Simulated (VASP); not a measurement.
# O (Fmmm) in VASP: a series of runs, part 2 of 2

VASP 6.6.1. Earlier steps stand in the parts before.

### 6 Single point, PBEsol (12.26 Å³/atom)

This run uses another cell than the first one, of 12.26 Å³/atom.

Input file INCAR:

```
SYSTEM = O
  PREC = Accurate
  ENCUT = 600
  EDIFF = 1E-6
  ISMEAR = 0
  SIGMA = 0.15
  LREAL = .FALSE.
  LASPH = .TRUE.
  NELM = 120
  ALGO = Normal
  ISIF = 2
  LWAVE = .FALSE.
  LCHARG = .FALSE.
  GGA = PS
  NBANDS = 13
  GGA_COMPAT = .FALSE.
```

Input file KPOINTS:

```
Automatic mesh
0
G
  22 22 22
  0 0 0
```

Input file POSCAR:

```
O
1.0
    0.0000000000      1.6879376959      4.2867320039
    1.6937247820      0.0000000000      4.2867320039
    1.6937247820      1.6879376959      0.0000000000
O
2
Direct
    0.0675080576      0.0675080576      0.9324919424
    0.9324919424      0.9324919424      0.0675080576
```

Potentials or basis: VASP PAW PBE potentials, release 64 (O).

Launch:

```bash
$ cat potpaw_PBE.64/O/POTCAR > POTCAR
$ mpirun -np 1 vasp_std > vasp.out
```

OUTCAR:

```text
SYSTEM = O
   PREC = Accurate
   ENCUT = 600
   EDIFF = 1E-6
   ISMEAR = 0
   LREAL = .FALSE.
   LASPH = .TRUE.
   NELM = 120
   ISIF = 2
   GGA = PS

 ion  position               nearest neighbor table
   1  0.068  0.068  0.932-   2 1.16
   2  0.932  0.932  0.068-   1 1.16

  LATTYP: Found a face centered orthorhombic cell.
 ALAT       =     3.3758753918
 B/A-ratio  =     1.0034284951
 C/A-ratio  =     2.5396269153

  Lattice vectors:

 A1 = (   1.6937247820,   0.0000000000,  -4.2867320039)
 A2 = (   0.0000000000,   1.6879376959,  -4.2867320039)
 A3 = (   1.6937247820,   1.6879376959,   0.0000000000)

Analysis of symmetry for initial positions (statically):
=====================================================================
 Subroutine PRICEL returns:
 Original cell was already a primitive cell.

 Routine SETGRP: Setting up the symmetry group for a
 face centered orthorhombic supercell.

 Subroutine GETGRP returns: Found  8 space group operations
 (whereof  8 operations were pure point group operations)
 out of a pool of  8 trial point group operations.

The static configuration has the point symmetry D_2h.

Analysis of symmetry for dynamics (positions and initial velocities):
=====================================================================
 Subroutine PRICEL returns:
 Original cell was already a primitive cell.

 Routine SETGRP: Setting up the symmetry group for a
 face centered orthorhombic supercell.

 Subroutine GETGRP returns: Found  8 space group operations
 (whereof  8 operations were pure point group operations)
 out of a pool of  8 trial point group operations.

The dynamic configuration has the point symmetry D_2h.

 Subroutine INISYM returns: Found  8 space group operations
 (whereof  8 operations are pure point group operations),
 and found     1 'primitive' translations

----------------------------------------------------------------------------------------

                                     Primitive cell

  volume of cell :      24.5107

  direct lattice vectors                    reciprocal lattice vectors
     0.000000000  1.687937696  4.286732004    -0.295207347  0.296219464  0.116638969
     1.693724782  0.000000000  4.286732004     0.295207347 -0.296219464  0.116638969
     1.693724782  1.687937696  0.000000000     0.295207347  0.296219464 -0.116638969

  length of vectors
     4.607082042  4.609205453  2.391199971     0.434163561  0.434163561  0.434163561

  position of ions in fractional coordinates (direct lattice)
     0.067508058  0.067508058  0.932491942
     0.932491942  0.932491942  0.067508058

  ion indices of the primitive-cell ions
   primitive index   ion index
                 1           1
                 2           2

----------------------------------------------------------------------------------------

 KPOINTS: Automatic mesh

Automatic generation of k-mesh.
 Grid dimensions read from file:
[... 25 lines left out ...]
  0.136364  0.000000  0.000000      8.000000
  0.181818  0.000000 -0.000000      8.000000
  0.227273  0.000000 -0.000000      8.000000
[... 16 lines left out ...]
  0.500000  0.045455  0.000000      8.000000
 -0.454545  0.045455  0.000000      8.000000
 [... further k-points ...]
   k-points           NKPTS =   1530   k-points in BZ     NKDIM =   1530   number of bands    NBANDS=     13
   number of dos      NEDOS =    301   number of ions     NIONS =      2
   total plane-waves  NPLWV =  32000
   dimension x,y,z NGX =    40 NGY =   40 NGZ =   20
   dimension x,y,z NGXF=    80 NGYF=   80 NGZF=   40
   ions per type =               2
   NGX,Y,Z   is equivalent  to a cutoff of  14.43, 14.43, 13.90 a.u.
   NGXF,Y,Z  is equivalent  to a cutoff of  28.87, 28.85, 27.81 a.u.
 SYSTEM =  O
   PREC   = accura    normal or accurate (medium, high low for compatibility)
   ISTART =      0    job   : 0-new  1-cont  2-samecut
   ICHARG =      2    charge: 1-file 2-atom 10-const
   ISPIN  =      1    spin polarized calculation?
   LNONCOLLINEAR =      F non collinear calculations
   LSORBIT =      F    spin-orbit coupling
   LASPH  =      T    aspherical Exc in radial PAW
   ENCUT  =  600.0 eV  44.10 Ry    6.64 a.u.   9.20  9.21  4.78*2*pi/ulx,y,z
   NELM   =    120;   NELMIN=  2; NELMDL= -5     # of ELM steps
   EDIFF  = 0.1E-05   stopping-criterion for ELM
   LREAL  =      F    real-space projection
   EDIFFG = 0.1E-04   stopping-criterion for IOM
   NSW    =      0    number of steps for IOM
   IBRION =     -1    ionic relax: 0-MD 1-quasi-New 2-CG
   NFREE  =      0    steps in history (QN), initial steepest desc. (CG)
   ISIF   =      2    stress and relaxation
   ISYM   =      2    0-nonsym 1-usesym 2-fastsym
   POTIM  = 0.5000    time-step for ionic-motion
   TEBEG  =    0.0;   TEEND  =   0.0 temperature during run
   PSTRESS=    0.0 pullay stress
   NELECT =      12.0000    total number of electrons
   NUPDOWN=      -1.0000    fix difference up-down
   EMIN   =  10.00;   EMAX   =-10.00  energy-range for DOS
   EFERMI =   0.00;   METHOD = LEGACY
   ISMEAR =     0;   SIGMA  =   0.15  broadening in eV -4-tet -1-fermi 0-gaus
   EFERMI_NEDOS =   21; number of points for ismear=-14 and -15
   IALGO  =     38    algorithm
   IMIX   =      4    mixing-type and parameters
     AMIX     =   0.40;   BMIX     =  1.00
     AMIX_MAG =   1.60;   BMIX_MAG =  1.00
  volume/ion in A,a.u.               =      12.26        82.70
  Fermi-wavevector in a.u.,A,eV,Ry     =   1.290278  2.438272 22.651224  1.664818
  Thomas-Fermi vector in A             =   2.422120
   LORBIT       =      0    0 simple, 1 ext, 2 COOP (PROOUT), +10 PAW based schemes
   GGA     = PS    functional components
   LHFCALC =     F    Hartree Fock is set to
   AEXX    =    0.0000 exact exchange contribution
   IVDW    =     0    specifies the selected vdW correction
   LEPSILON=     F    determine dielectric tensor
   LRPA    =     F    only Hartree local field effects (RPA)
 non-spin polarized calculation
 Gauss-broadening in eV      SIGMA  =   0.15
  energy-cutoff  :      600.00
  volume of cell :       24.51
 maximum number of plane-waves:       834
 NGX is ok and might be reduce to    40

 number of electron      12.0000000 magnetization

 Free energy of the ion-electron system (eV)
  ---------------------------------------------------
  ext. energy  EPLUGINS =         0.00000000
  ---------------------------------------------------
  free energy    TOTEN  =       -10.09614747 eV

  energy without entropy =      -10.08438415  energy(sigma->0) =      -10.09026581

 E-fermi :   0.2476     XC(G=0):  -8.9540

 val. band max:        0.2474043261   @ k =   0.2727   0.0455   0.1364
 cond. band min:       0.2476717818   @ k =  -0.3182   0.4545   0.2273
 fundamental gap:      0.0002674557
 Fermi energy:         0.2476127222

 k-point     1 :       0.0000    0.0000    0.0000
  band No.  band energies     occupation
      1     -29.0136      2.00000
      2     -14.5502      2.00000
      3      -8.7907      2.00000
      4      -6.0263      2.00000
      5      -6.0179      2.00000
      6       1.6545      0.00000
      7       1.6615      0.00000
      8       8.6320      0.00000
      9      10.7714      0.00000
     10      12.0093      0.00000
     11      16.6519      0.00000
     12      19.1515      0.00000
     13      25.8880      0.00000
[... 354 lines left out ...]
  band No.  band energies     occupation
      1     -28.3295      2.00000
      2     -13.5382      2.00000
      3     -10.0563      2.00000
      4      -7.4944      2.00000
      5      -5.6200      2.00000
      6      -1.7238      2.00000
      7       1.9909      0.00000
      8      10.6316      0.00000
      9      13.5111      0.00000
     10      14.3808      0.00000
     11      17.4865      0.00000
     12      17.7425      0.00000
     13      23.0197      0.00000

 [... further k-points ...]

------------------------ aborting loop because EDIFF is reached ----------------------------------------

  FORCE on cell =-STRESS in cart. coord.  units (eV):
  Direction    XX          YY          ZZ          XY          YZ          ZX
  --------------------------------------------------------------------------------------
  -------------------------------------------------------------------------------------
  Total       -0.4933198     -0.4863557      7.3416854      0.0000000      0.0000000      0.0000000
  in kB      -32.2465700    -31.7913547    479.9000221      0.0000000      0.0000000      0.0000000
  external PRESSURE =     138.6206991 kB  Pullay stress =       0.0000000 kB

 VOLUME and BASIS-vectors are now :
 -----------------------------------------------------------------------------
  energy-cutoff  :      600.00
  volume of cell :       24.51
      direct lattice vectors                 reciprocal lattice vectors
     0.000000000  1.687937696  4.286732004    -0.295207347  0.296219464  0.116638969
     1.693724782  0.000000000  4.286732004     0.295207347 -0.296219464  0.116638969
     1.693724782  1.687937696  0.000000000     0.295207347  0.296219464 -0.116638969

 POSITION                                       TOTAL-FORCE (eV/Angst)
 -----------------------------------------------------------------------------------
      1.69372      1.68794      0.57878         0.000000      0.000000      6.405481
      1.69372      1.68794      7.99469         0.000000      0.000000     -6.405481
 -----------------------------------------------------------------------------------
    total drift:                                0.000000      0.000000      0.000000

  FREE ENERGIE OF THE ION-ELECTRON SYSTEM (eV)
  ---------------------------------------------------
  free  energy   TOTEN  =       -10.0961474695 eV

  energy  without entropy=      -10.0843841513  energy(sigma->0) =      -10.09026581
```

Wall time 18 min (1 thread of Oxide Virtual Turin-like, shared host); peak memory 0.5 GiB.

What came out:

```yaml
Free_energy: -10.0961 eV
Pressure: 13.9 GPa
Largest_force: 6.405 eV/Å
Band_gap_on_the_k_mesh: zero (bands 6 and 7 overlap by 2.51 eV)
```

Forces on the atoms (eV/Å):
```
O    0.000  0.000  6.405
O    0.000  0.000 -6.405
```

Caveat: the standard files for N, O and F lose accuracy on very short bonds; spin is off for a triplet molecule; the stress differs along the axes, from -3 to 48 GPa; this functional lacks dispersion, which holds the molecules together, so the pressure and a relaxed volume are unreliable; the PAW data sets were made with another functional, which shifts forces and pressure a little.

### 7 Overview

| cell | gap on the mesh (eV) | pressure (GPa) | largest force (eV/Å) |
| --- | --- | --- | --- |
| a = 5.349, b = 5.351, c = 2.365 Å, angles 77.2, 77.3, 25.5°, 2 atoms | none | -17.6 | 6.64 |
| a = 5.001, b = 5.003, c = 2.462 Å, angles 75.7, 75.8, 28.5°, 2 atoms | none | -9.8 | 2.70 |
| a = 5.091, b = 5.092, c = 2.251 Å, angles 77.2, 77.3, 25.5°, 2 atoms | none | -8.6 | 4.72 |
| a = 4.463, b = 4.466, c = 2.440 Å, angles 74.1, 74.2, 31.7°, 2 atoms | none | 27.7 | 13.00 |
| a = 4.607, b = 4.609, c = 2.391 Å, angles 74.9, 75.0, 30.1°, 2 atoms | none | 13.9 | 6.41 |

Alike in all rows: task single point; level PBEsol; potentials or basis VASP PAW PBE potentials, release 64 (O); no spin polarisation; k mesh 22 × 22 × 22; cutoff (eV) 600; smearing gaussian 0.15 eV.

Caveats: this functional lacks dispersion, which holds the molecules together, so the pressure and a relaxed volume are unreliable; the PAW data sets were made with another functional, which shifts forces and pressure a little; spin is off for a triplet molecule (at least some runs); the standard files for N, O and F lose accuracy on very short bonds (at least some runs); the stress differs along the axes, from -52 to -0 GPa (at least some runs); the stress differs along the axes, from -20 to -5 GPa (at least some runs); the stress differs along the axes, from -41 to 8 GPa (at least some runs).

Total energies depend on the potentials used, so only differences within one code and one set of settings carry meaning.
